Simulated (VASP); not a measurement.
A run of VASP 6.6.1:

File INCAR:

```
PREC = Accurate
ENCUT = 500
EDIFF = 1E-6
ISMEAR = -1
SIGMA = 0.001
LREAL = False
LASPH = True
NELM = 200
ALGO = Normal
ISIF = 2
LWAVE = False
LCHARG = False
GGA = PS
NBANDS = 16
GGA_COMPAT = False
LMAXMIX = 6
```

Contents of KPOINTS:

```
Automatic mesh
0
Gamma
  9 9 9
```

The input POSCAR:

```
LaS
1.0
    0.0000000000      2.9023730984      2.9023730984
    2.9023730984      0.0000000000      2.9023730984
    2.9023730984      2.9023730984      0.0000000000
La S
1 1
Direct
    0.0000000000      0.0000000000      0.0000000000
    0.5000000000      0.5000000000      0.5000000000
```

Potentials or basis: VASP PAW PBE potentials, release 64 (La, S).

Command:

```sh
$ cat potpaw_PBE.64/La/POTCAR potpaw_PBE.64/S/POTCAR > POTCAR
$ mpirun -np 1 vasp_std > vasp.out
```

Hardware: 1 thread of Intel(R) Xeon(R) Processor (Emerald Rapids), on a shared host.

Question: How long does it take, and how much memory?

Answer: It took 51 s on 1 thread of Intel(R) Xeon(R) Processor (Emerald Rapids) (shared host), peak memory 0.19 GiB. Counts: scf iterations 15, k points 35.
